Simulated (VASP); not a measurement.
# SrRu (Pmmm) in VASP: single point with PBE

Aim: the single point of SrRu with PBE.

Everything below comes from runs of VASP 6.6.1. Logs are shortened: lines on timing, memory, paths and dates and some standing lists are left out, and cuts for length are marked.

### Step 1. The cell of the first run

Symmetry: Pmmm, No. 47, orthorhombic system. The conventional cell has a = 2.861 Å, b = 3.432 Å, c = 4.799 Å, α = 90.00°, β = 90.00°, γ = 90.00°. Within 3.8 Å of Sr (site symmetry mmm) lie 4 Sr at 2.86 to 3.43 Å and 4 Ru at 2.95 Å. Within 3.8 Å of Ru (site symmetry mmm) lie 4 Ru at 2.86 to 3.43 Å and 4 Sr at 2.95 Å.

The cell was generated, and may not be a known phase.

### Step 2. Single point, PBE

INCAR

```
ALGO = Normal
EDIFF = 1E-6
ENCUT = 500
GGA = PE
GGA_COMPAT = False
ISIF = 2
ISMEAR = 0
LASPH = True
LCHARG = False
LREAL = False
LWAVE = False
NBANDS = 19
NELM = 120
PREC = Accurate
SIGMA = 0.1
```

KPOINTS

```
k-points
0
Gamma
  6 6 4
```

POSCAR

```
SrRu
1.0
    2.8611270831      0.0000000000      0.0000000000
    0.0000000000      3.4319526545      0.0000000000
    0.0000000000      0.0000000000      4.7993021669
Sr Ru
1 1
Direct
    0.0000000000      0.5000000000      0.5000000000
    0.0000000000      0.0000000000      0.0000000000
```

Potentials or basis: VASP PAW PBE potentials, release 64 (Sr_sv, Ru_pv).

Launch:

```sh
> cat potpaw_PBE.64/Sr_sv/POTCAR potpaw_PBE.64/Ru_pv/POTCAR > POTCAR
> mpirun -np 1 vasp_std > vasp.out
```

OUTCAR:

```text
EDIFF = 1E-6
   ENCUT = 500
   GGA = PE
   ISIF = 2
   ISMEAR = 0
   LASPH = True
   LREAL = False
   NELM = 120
   PREC = Accurate

 ion  position               nearest neighbor table
   1  0.000  0.500  0.500-   2 2.95   2 2.95   2 2.95   2 2.95   2 4.11   2 4.11   2 4.11   2 4.11
                             2 4.11   2 4.11   2 4.11   2 4.11
   2  0.000  0.000  0.000-   1 2.95   1 2.95   1 2.95   1 2.95   1 4.11   1 4.11   1 4.11   1 4.11
                             1 4.11   1 4.11   1 4.11   1 4.11

  LATTYP: Found a simple orthorhombic cell.
 ALAT       =     2.8611270831
 B/A-ratio  =     1.1995107364
 C/A-ratio  =     1.6774166360

  Lattice vectors:

 A1 = (   2.8611270831,   0.0000000000,   0.0000000000)
 A2 = (   0.0000000000,   3.4319526545,   0.0000000000)
 A3 = (   0.0000000000,   0.0000000000,   4.7993021669)

Analysis of symmetry for initial positions (statically):
=====================================================================
 Subroutine PRICEL returns:
 Original cell was already a primitive cell.

 Routine SETGRP: Setting up the symmetry group for a
 simple orthorhombic supercell.

 Subroutine GETGRP returns: Found  8 space group operations
 (whereof  8 operations were pure point group operations)
 out of a pool of  8 trial point group operations.

The static configuration has the point symmetry D_2h.

Analysis of symmetry for dynamics (positions and initial velocities):
=====================================================================
 Subroutine PRICEL returns:
 Original cell was already a primitive cell.

 Routine SETGRP: Setting up the symmetry group for a
 simple orthorhombic supercell.

 Subroutine GETGRP returns: Found  8 space group operations
 (whereof  8 operations were pure point group operations)
 out of a pool of  8 trial point group operations.

The dynamic configuration has the point symmetry D_2h.

 Subroutine INISYM returns: Found  8 space group operations
 (whereof  8 operations are pure point group operations),
 and found     1 'primitive' translations

----------------------------------------------------------------------------------------

                                     Primitive cell

  volume of cell :      47.1256

  direct lattice vectors                    reciprocal lattice vectors
     2.861127083  0.000000000  0.000000000     0.349512612  0.000000000  0.000000000
     0.000000000  3.431952654  0.000000000     0.000000000  0.291379311  0.000000000
     0.000000000  0.000000000  4.799302167     0.000000000  0.000000000  0.208363626

  length of vectors
     2.861127083  3.431952654  4.799302167     0.349512612  0.291379311  0.208363626

  position of ions in fractional coordinates (direct lattice)
     0.000000000  0.500000000  0.500000000
     0.000000000  0.000000000  0.000000000

  ion indices of the primitive-cell ions
   primitive index   ion index
                 1           1
                 2           2

----------------------------------------------------------------------------------------

 KPOINTS: k-points

Automatic generation of k-mesh.
 Grid dimensions read from file:
 generate k-points for:    6    6    4

 Generating k-lattice:

  Cartesian coordinates                     Fractional coordinates (reciprocal lattice)
     0.058252102  0.000000000  0.000000000     0.166666667  0.000000000  0.000000000
     0.000000000  0.048563219  0.000000000     0.000000000  0.166666667  0.000000000
     0.000000000  0.000000000  0.052090906     0.000000000  0.000000000  0.250000000

  Length of vectors
     0.058252102  0.048563219  0.052090906

  Shift w.r.t. Gamma in fractional coordinates (k-lattice)
     0.000000000  0.000000000  0.000000000

 Subroutine IBZKPT returns following result:
 ===========================================

 Found     48 irreducible k-points:

 Following reciprocal coordinates:
            Coordinates               Weight
  0.000000  0.000000  0.000000      1.000000
  0.166667  0.000000  0.000000      2.000000
  0.333333  0.000000  0.000000      2.000000
  0.500000  0.000000  0.000000      1.000000
  0.000000  0.166667  0.000000      2.000000
  0.166667  0.166667  0.000000      4.000000
[... 16 lines left out ...]
  0.333333  0.166667  0.250000      8.000000
  0.500000  0.166667  0.250000      4.000000
 [... further k-points ...]
   k-points           NKPTS =     48   k-points in BZ     NKDIM =     48   number of bands    NBANDS=     19
   number of dos      NEDOS =    301   number of ions     NIONS =      2
   total plane-waves  NPLWV =  24192
   dimension x,y,z NGX =    24 NGY =   28 NGZ =   36
   dimension x,y,z NGXF=    48 NGYF=   56 NGZF=   72
   ions per type =               1   1
   NGX,Y,Z   is equivalent  to a cutoff of  13.95, 13.56, 12.47 a.u.
   NGXF,Y,Z  is equivalent  to a cutoff of  27.89, 27.13, 24.94 a.u.
 SYSTEM =  unknown system
   PREC   = accura    normal or accurate (medium, high low for compatibility)
   ISTART =      0    job   : 0-new  1-cont  2-samecut
   ICHARG =      2    charge: 1-file 2-atom 10-const
   ISPIN  =      1    spin polarized calculation?
   LNONCOLLINEAR =      F non collinear calculations
   LSORBIT =      F    spin-orbit coupling
   LASPH  =      T    aspherical Exc in radial PAW
   ENCUT  =  500.0 eV  36.75 Ry    6.06 a.u.   5.22  6.26  8.75*2*pi/ulx,y,z
   NELM   =    120;   NELMIN=  2; NELMDL= -5     # of ELM steps
   EDIFF  = 0.1E-05   stopping-criterion for ELM
   LREAL  =      F    real-space projection
   EDIFFG = 0.1E-04   stopping-criterion for IOM
   NSW    =      0    number of steps for IOM
   IBRION =     -1    ionic relax: 0-MD 1-quasi-New 2-CG
   NFREE  =      0    steps in history (QN), initial steepest desc. (CG)
   ISIF   =      2    stress and relaxation
   ISYM   =      2    0-nonsym 1-usesym 2-fastsym
   POTIM  = 0.5000    time-step for ionic-motion
   TEBEG  =    0.0;   TEEND  =   0.0 temperature during run
   PSTRESS=    0.0 pullay stress
   NELECT =      24.0000    total number of electrons
   NUPDOWN=      -1.0000    fix difference up-down
   EMIN   =  10.00;   EMAX   =-10.00  energy-range for DOS
   EFERMI =   0.00;   METHOD = LEGACY
   ISMEAR =     0;   SIGMA  =   0.10  broadening in eV -4-tet -1-fermi 0-gaus
   EFERMI_NEDOS =   21; number of points for ismear=-14 and -15
   IALGO  =     38    algorithm
   IMIX   =      4    mixing-type and parameters
     AMIX     =   0.40;   BMIX     =  1.00
     AMIX_MAG =   1.60;   BMIX_MAG =  1.00
  volume/ion in A,a.u.               =      23.56       159.01
  Fermi-wavevector in a.u.,A,eV,Ry     =   1.307354  2.470540 23.254716  1.709173
  Thomas-Fermi vector in A             =   2.438094
   LORBIT       =      0    0 simple, 1 ext, 2 COOP (PROOUT), +10 PAW based schemes
   GGA     = PE    functional components
   LHFCALC =     F    Hartree Fock is set to
   AEXX    =    0.0000 exact exchange contribution
   IVDW    =     0    specifies the selected vdW correction
   LEPSILON=     F    determine dielectric tensor
   LRPA    =     F    only Hartree local field effects (RPA)
 non-spin polarized calculation
 Gauss-broadening in eV      SIGMA  =   0.10
  energy-cutoff  :      500.00
  volume of cell :       47.13
 maximum number of plane-waves:      1220
 NGX is ok and might be reduce to    24

 number of electron      23.9999999 magnetization

 Free energy of the ion-electron system (eV)
  ---------------------------------------------------
  ext. energy  EPLUGINS =         0.00000000
  ---------------------------------------------------
  free energy    TOTEN  =        -8.43738214 eV

  energy without entropy =       -8.42243812  energy(sigma->0) =       -8.42991013

 E-fermi :   5.1734     XC(G=0): -10.5986

 val. band max:        5.1297854437   @ k =   0.5000   0.0000   0.5000
 cond. band min:       5.1734990338   @ k =   0.3333   0.5000   0.2500
 fundamental gap:      0.0437135901
 Fermi energy:         5.1734490674

 k-point     1 :       0.0000    0.0000    0.0000
  band No.  band energies     occupation
      1     -36.5342      2.00000
      2     -36.5327      2.00000
      3     -36.3261      2.00000
      4     -30.2164      2.00000
      5     -12.1101      2.00000
      6     -11.7977      2.00000
[... 11 lines left out ...]
     18      13.8553      0.00000
     19      14.3880      0.00000

 k-point     2 :       0.1667    0.0000    0.0000
  band No.  band energies     occupation
      1     -36.6070      2.00000
      2     -36.5259      2.00000
      3     -36.3187      2.00000
      4     -30.1070      2.00000
      5     -12.0042      2.00000
      6     -11.8478      2.00000
[... 11 lines left out ...]
     18      12.7878      0.00000
     19      12.9650      0.00000

 k-point     3 :       0.3333    0.0000    0.0000
  band No.  band energies     occupation
      1     -36.7506      2.00000
      2     -36.5122      2.00000
      3     -36.3038      2.00000
      4     -29.8773      2.00000
      5     -13.2399      2.00000
      6     -11.7816      2.00000
[... 11 lines left out ...]
     18      13.0802      0.00000
     19      13.4248      0.00000

 k-point     4 :       0.5000    0.0000    0.0000
  band No.  band energies     occupation
      1     -36.8214      2.00000
      2     -36.5053      2.00000
      3     -36.2963      2.00000
      4     -29.7564      2.00000
      5     -13.8583      2.00000
      6     -11.6642      2.00000
[... 11 lines left out ...]
     18      12.3224      0.00000
     19      13.7566      0.00000

 k-point     5 :       0.0000    0.1667    0.0000
  band No.  band energies     occupation
      1     -36.5435      2.00000
      2     -36.5336      2.00000
      3     -36.3249      2.00000
      4     -30.1957      2.00000
      5     -12.0997      2.00000
      6     -12.0395      2.00000
[... 11 lines left out ...]
     18      13.4304      0.00000
     19      13.7449      0.00000

 k-point     6 :       0.1667    0.1667    0.0000
  band No.  band energies     occupation
      1     -36.6063      2.00000
      2     -36.5365      2.00000
      3     -36.3175      2.00000
      4     -30.0868      2.00000
      5     -11.9946      2.00000
      6     -11.9445      2.00000
[... 11 lines left out ...]
     18      11.4358      0.00000
     19      13.8952      0.00000

 k-point     7 :       0.3333    0.1667    0.0000
  band No.  band energies     occupation
      1     -36.7497      2.00000
      2     -36.5225      2.00000
      3     -36.3026      2.00000
      4     -29.8582      2.00000
      5     -13.2124      2.00000
      6     -11.7742      2.00000
[... 11 lines left out ...]
     18      11.2581      0.00000
     19      14.0665      0.00000

 k-point     8 :       0.5000    0.1667    0.0000
  band No.  band energies     occupation
      1     -36.8205      2.00000
      2     -36.5155      2.00000
      3     -36.2952      2.00000
      4     -29.7378      2.00000
      5     -13.8277      2.00000
      6     -11.6581      2.00000
[... 256 lines left out ...]
 k-point    20 :       0.5000    0.0000    0.2500
  band No.  band energies     occupation
      1     -36.8214      2.00000
      2     -36.5053      2.00000
      3     -36.2982      2.00000
      4     -29.7509      2.00000
      5     -13.8588      2.00000
      6     -11.7091      2.00000
[... 11 lines left out ...]
     18      12.3230      0.00000
     19      12.4632      0.00000

 k-point    21 :       0.0000    0.1667    0.2500
  band No.  band energies     occupation
      1     -36.5433      2.00000
      2     -36.5336      2.00000
      3     -36.3267      2.00000
      4     -30.1916      2.00000
      5     -12.1450      2.00000
      6     -12.0338      2.00000
[... 11 lines left out ...]
     18      13.4023      0.00000
     19      13.9213      0.00000

 k-point    22 :       0.1667    0.1667    0.2500
  band No.  band energies     occupation
      1     -36.6063      2.00000
      2     -36.5363      2.00000
      3     -36.3192      2.00000
      4     -30.0829      2.00000
      5     -12.0375      2.00000
      6     -11.9386      2.00000
[... 11 lines left out ...]
     18      11.4291      0.00000
     19      13.0752      0.00000

 k-point    23 :       0.3333    0.1667    0.2500
  band No.  band energies     occupation
      1     -36.7497      2.00000
      2     -36.5223      2.00000
      3     -36.3042      2.00000
      4     -29.8545      2.00000
      5     -13.2120      2.00000
      6     -11.8112      2.00000
[... 11 lines left out ...]
     18      11.4529      0.00000
     19      13.7183      0.00000

 k-point    24 :       0.5000    0.1667    0.2500
  band No.  band energies     occupation
      1     -36.8204      2.00000
      2     -36.5153      2.00000
      3     -36.2967      2.00000
      4     -29.7343      2.00000
      5     -13.8274      2.00000
      6     -11.6926      2.00000
[... 11 lines left out ...]
     18      10.8038      0.00000
     19      13.8615      0.00000

 [... further k-points ...]

------------------------ aborting loop because EDIFF is reached ----------------------------------------

  FORCE on cell =-STRESS in cart. coord.  units (eV):
  Direction    XX          YY          ZZ          XY          YZ          ZX
  --------------------------------------------------------------------------------------
  -------------------------------------------------------------------------------------
  Total        0.0794996      0.0585986      0.0996444     -0.0000000      0.0000000      0.0000000
  in kB        2.7028302      1.9922400      3.3877154     -0.0000000      0.0000000      0.0000000
  external PRESSURE =       2.6942619 kB  Pullay stress =       0.0000000 kB

 VOLUME and BASIS-vectors are now :
 -----------------------------------------------------------------------------
  energy-cutoff  :      500.00
  volume of cell :       47.13
      direct lattice vectors                 reciprocal lattice vectors
     2.861127083  0.000000000  0.000000000     0.349512612  0.000000000  0.000000000
     0.000000000  3.431952654  0.000000000     0.000000000  0.291379311  0.000000000
     0.000000000  0.000000000  4.799302167     0.000000000  0.000000000  0.208363626

 POSITION                                       TOTAL-FORCE (eV/Angst)
 -----------------------------------------------------------------------------------
      0.00000      1.71598      2.39965         0.000000      0.000000      0.000000
      0.00000      0.00000      0.00000         0.000000      0.000000      0.000000
 -----------------------------------------------------------------------------------
    total drift:                                0.000000      0.000000      0.000000

  FREE ENERGIE OF THE ION-ELECTRON SYSTEM (eV)
  ---------------------------------------------------
  free  energy   TOTEN  =        -8.4373821433 eV

  energy  without entropy=       -8.4224381202  energy(sigma->0) =       -8.42991013
```

It took 27 s on 1 thread of Intel Xeon (Emerald Rapids), shared host; peak memory 0.19 GiB.

What came out:

* Free energy: -8.4374 eV
* Pressure: 0.3 GPa
* Band gap on the k mesh: zero (bands 12 and 13 overlap by 1.51 eV)

Stress tensor (GPa, compression positive):
```
0.27 0.00 0.00
0.00 0.20 0.00
0.00 0.00 0.34
```

Caveat: the k points lie up to 0.37 Å⁻¹ apart, too coarse for converged energies and pressures of a metal.

The gap in the log of VASP goes by the Fermi energy; the results here count the filled bands.